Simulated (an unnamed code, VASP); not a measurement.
AuI3 in VASP and in the unnamed code

File INCAR:

```
SYSTEM = AuI3
  ALGO = Normal
  EDIFF = 1E-6
  ENCUT = 520
  GGA = CA
  ISIF = 2
  ISMEAR = 0
  LASPH = .TRUE.
  LCHARG = .TRUE.
  LELF = .TRUE.
  LREAL = .FALSE.
  LVHAR = .TRUE.
  LWAVE = .FALSE.
  NBANDS = 24
  NELM = 60
  PREC = Accurate
  SIGMA = 0.05
```

Contents of KPOINTS:

```
k-points
0
G
  6 6 6
  0 0 0
```

POSCAR

```
AuI3
1.0
    5.6929682935      0.0000000000      0.0000000000
    0.0000000000      5.6929682935      0.0000000000
    0.0000000000      0.0000000000      5.6929682935
Au I
1 3
Direct
    0.0000000000      0.0000000000      0.0000000000
    0.5000000000      0.0000000000      0.0000000000
    0.0000000000      0.0000000000      0.5000000000
    0.0000000000      0.5000000000      0.0000000000
```

Input for the unnamed code:

```yaml
crystal:
  lattice:
    - [5.6929682935, 0.0, 0.0]
    - [0.0, 5.6929682935, 0.0]
    - [0.0, 0.0, 5.6929682935]
  atoms:
    - { symbol: Au, position: [0.0, 0.0, 0.0] }
    - { symbol: I, position: [0.5, 0.0, 0.0] }
    - { symbol: I, position: [0.0, 0.0, 0.5] }
    - { symbol: I, position: [0.0, 0.5, 0.0] }
basis:
  ecutwfc: 420
  ecutrho_ratio: 4
kpoints:
  mp_grid: { grid: [6, 6, 6] }
hamiltonian:
  xc: lda
scf:
  occupations: { method: gaussian, width: 0.05 }
output:
  forces: true
  stress: true
  eigenvalues: true
  populations: true
```

Alike in both runs: task single point; functional LDA; k mesh 6 × 6 × 6; occupations gaussian, width 0.05 eV; no spin polarisation.

|  | VASP | unnamed code |
| --- | --- | --- |
| version | VASP 6.6.1 | unnamed code |
| potentials or method | VASP PAW LDA potentials, release 64 (Au, I) | scalar-relativistic, plane waves, PAW |
| plane-wave cutoff (eV) | 520 | 420 |
| valence electrons in the cell | 32 | 70 |

|  | VASP | unnamed code | unnamed code less VASP |
| --- | --- | --- | --- |
| gap on the k mesh at the Fermi level (eV) | none | none | - |
| pressure (GPa) | -2.7 | -2.7 | 0.00 |

LDA's correlation is that of Perdew and Zunger in VASP and of Perdew and Wang (1992) in the unnamed code. A gap of «none» marks a metal or a gap that the smearing closes. VASP's potentials hold 32 valence electrons a cell and the unnamed code's 70, so a difference there can come from the potentials and not from the codes.

Spin-orbit coupling is off throughout.

Cost of the runs:

|  | VASP | unnamed code |
| --- | --- | --- |
| wall time | not given | 4.1 s |
| run on | 1 core | 2 threads |
| processor | Intel Xeon 6975P-C (Granite Rapids) | Arm Neoverse V2 |
| launch command | `mpirun -np 1 vasp_std > vasp.out` | `dft run input.yaml --threads 2 --pin off --max-ram 2662MiB --backend cpu --events-out ev --progress --plain --runs-dir out` |

Each run was timed once on a shared host, so it is rough. A time includes anything else that the run computed. The unnamed code was a development build.
